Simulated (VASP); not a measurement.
# Si2Bi: relaxation of cell and atoms with PBE

Si2Bi:

```xyz
6
Lattice="4.4807 -2.5414 0.0000 4.4807 2.5414 0.0000 0.0000 0.0000 4.7169" Properties=species:S:1:pos:R:3 pbc="T T T"
Si    5.9235    0.9420    3.5377
Si    3.0379    0.9420    3.5377
Si    5.9235   -0.9420    1.1792
Si    3.0379   -0.9420    1.1792
Bi    4.4807   -1.6390    3.5377
Bi    4.4807    1.6390    1.1792
```

The cell was generated, and may not be a known phase.

| Property | Result |
| --- | --- |
| Program | VASP 6.6.1 |
| Task | relaxation of cell and atoms |
| Functional | PBE |
| Potentials or basis | VASP PAW PBE potentials, release 64 (Si, Bi_d) |
| Cutoff | 600 eV |
| k mesh | 4 × 4 × 4 |
| Occupations | gaussian, width 0.1 eV |
| Spin | no spin polarisation |
| Dipole correction | no |
| Further INCAR settings | ALGO = Fast; EDIFF = 1e-07; IBRION = 2; EDIFFG = -0.04; NSW = 90; ISIF = 3 |

```
Relaxed volume                        : 23.80 Å³/atom
Relaxed cell                          : a = 6.531 Å, b = 6.531 Å, c = 4.842 Å, α = 90.00°, β = 90.00°, γ = 43.75°
Space group after relaxing (to 0.1 Å) : Cmcm (No. 63)
Energy gained by relaxing             : 690.5 meV/atom
Ionic steps                           : 39
Pressure after relaxing               : 0.0 GPa
Largest force after relaxing          : 0.035 eV/Å
Band gap on the k mesh                : zero (bands 23 and 24 overlap by 2.71 eV)
```

Forces in eV/Å, atoms in the order of the input:
```
Si   0.033  0.012  0.000
Si  -0.033  0.012  0.000
Si   0.033 -0.012  0.000
Si  -0.033 -0.012  0.000
Bi   0.000  0.009  0.000
Bi   0.000 -0.009  0.000
```

Stress tensor (GPa, compression positive):
```
 0.09  0.00  0.00
 0.00 -0.14  0.00
 0.00  0.00 -0.03
```

The path:
```tsv
step	energy change (eV)	largest force (eV/Å)	pressure (GPa)	volume (Å³)
1	0.0000	1.8746	19.45	107.42
2	-1.1979	0.3109	-5.35	144.82
3	-1.4307	0.5133	-0.84	131.32
4	-1.4304	0.5287	-0.61	130.81
5	-1.5111	0.5463	-0.35	129.73
6	-1.7285	0.7065	1.16	126.52
7	-2.0655	0.7101	4.99	120.14
8	-2.0917	0.7173	4.93	120.16
9	-2.1653	0.7354	4.78	120.22
10	-2.2877	0.8088	4.60	120.32
11	-2.4515	0.7625	4.82	120.41
12	-2.4823	0.8236	6.92	120.22
13	-2.6731	0.4957	4.33	124.19
14	-2.8408	0.3513	0.06	133.17
15	-2.8459	0.3593	-0.61	134.86
16	-2.8868	0.3911	-0.75	135.08
17	-3.0348	0.4525	-1.52	135.69
18	-3.2165	0.4627	-2.06	136.63
19	-3.2675	0.4779	-1.98	136.86
20	-3.2914	0.4811	-1.76	136.60
21	-3.3282	0.4914	-1.09	135.88
22	-3.3306	0.4948	-0.84	135.64
23	-3.3707	0.4955	-0.61	135.26
24	-3.4674	0.4966	0.18	134.10
25	-3.5388	0.4687	2.35	131.68
26	-3.5894	0.4638	1.65	133.28
27	-3.6476	0.4506	0.13	137.50
28	-3.7185	0.4563	-0.65	139.43
29	-3.8193	0.4152	-2.55	145.28
30	-3.8824	0.3611	-1.94	144.20
31	-4.0017	0.2136	-0.39	140.95
32	-3.7232	0.6590	4.79	134.53
33	-4.0127	0.1338	0.35	139.94
34	-4.0993	0.0441	1.37	139.03
35	-4.1133	0.0566	1.97	138.52
36	-4.1396	0.0167	0.57	141.39
37	-4.1423	0.0291	-0.03	142.75
38	-4.1423	0.0283	0.01	142.66
39	-4.1433	0.0350	-0.03	142.81
```

Final structure:
```xyz
6
Lattice="6.0605 -2.4334 0.0000 6.0605 2.4334 0.0000 0.0000 0.0000 4.8418" Properties=species:S:1:pos:R:3 pbc="T T T"
Si    3.1992   -1.2469    3.6314
Si    8.9218   -1.2469    3.6314
Si    3.1992    1.2469    1.2105
Si    8.9218    1.2469    1.2105
Bi    6.0605   -1.0004    3.6314
Bi    6.0605    1.0004    1.2105
```

Levels at points of the mesh, in eV from the Fermi level:
```tsv
k point	band 20	band 21	band 22	band 23	band 24	band 25	band 26	band 27
(0.00, 0.00, 0.00)	-1.69	-1.00	-0.80	-0.67	0.99	1.09	3.13	3.17
(0.50, 0.00, 0.00)	-2.64	-1.04	-0.38	-0.29	0.99	1.20	1.29	2.02
(0.50, 0.50, 0.00)	-1.78	-1.15	-0.92	-0.91	-0.87	1.02	1.41	3.19
(0.00, 0.00, 0.50)	-3.22	-1.39	-1.39	0.39	0.39	1.91	1.91	3.68
(0.50, 0.00, 0.50)	-1.93	-0.17	-0.17	1.84	1.84	1.97	1.97	4.00
(0.50, 0.50, 0.50)	-1.25	-1.23	-1.23	-0.41	-0.41	1.40	1.95	1.95
```

Run time: 53 min on 1 thread of Oxide Virtual Turin-like Processor, on a shared host, peak memory 0.27 GiB.

Caveat: the volume moved by over 15 % at a fixed basis, so the end points are rough; spin-orbit coupling is left out, which moves the levels of the heavy elements.
